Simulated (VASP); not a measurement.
Set up this calculation in VASP 6.6.1, as the native input.

| Item | Value |
| --- | --- |
| Task | single point |
| Functional | PBEsol |
| Potentials or basis | VASP PAW PBE potentials, release 64 (Te, Pt) |
| Cutoff | 520 eV |
| k mesh | 12 × 12 × 10 |
| Occupations | gaussian, width 0.1 eV |
| Spin | no spin polarisation |
| Dipole correction | no |
| Further INCAR settings | ALGO = Normal; EDIFF = 1e-06; NBANDS = 24 |

The structure of TePt lies in POSCAR:

```
TePt
1.0
    4.2231471745      0.0000000000      0.0000000000
   -2.1115735872      3.6573527370      0.0000000000
    0.2216659704      0.0000000000      5.5416492602
Te Pt
2 2
Direct
    0.3329339761      0.6658679523      0.2500000000
    0.6670660238      0.3341320477      0.7500000000
    0.0000000000      0.0000000000      0.0000000000
    0.0000000000      0.0000000000      0.5000000000
```

This cell differs from its parent crystal: shear of c along a, cell held: +4.0 %, then relaxed in part.

One way to write it, as run:

INCAR

```
ALGO = Normal
EDIFF = 1E-6
ENCUT = 520
GGA = PS
ISIF = 2
ISMEAR = 0
LASPH = True
LCHARG = False
LREAL = False
LWAVE = False
NBANDS = 24
NELM = 60
PREC = Accurate
SIGMA = 0.1
```

KPOINTS

```
k-points
0
Gamma
  12 12 10
```

Potentials or basis: VASP PAW PBE potentials, release 64 (Te, Pt).

The run is started by

```console
$ cat potpaw_PBE.64/Te/POTCAR potpaw_PBE.64/Pt/POTCAR > POTCAR
$ mpirun -np 1 vasp_std > vasp.out
```

It gave:

- Pressure: 0.0 GPa
- Band gap on the k mesh: zero (bands 16 and 17 overlap by 1.20 eV)

Caveat: the cell differs from its parent crystal (shear of c along a, cell held: +4.0 %, then relaxed in part); the PAW data sets were made with another functional, which shifts forces and pressure a little; spin-orbit coupling is left out, which moves the levels of the heavy elements.

It took 7.3 min on 1 thread of AMD EPYC 9R45 96-Core Processor (Zen 5) (shared host), peak memory 0.74 GiB.
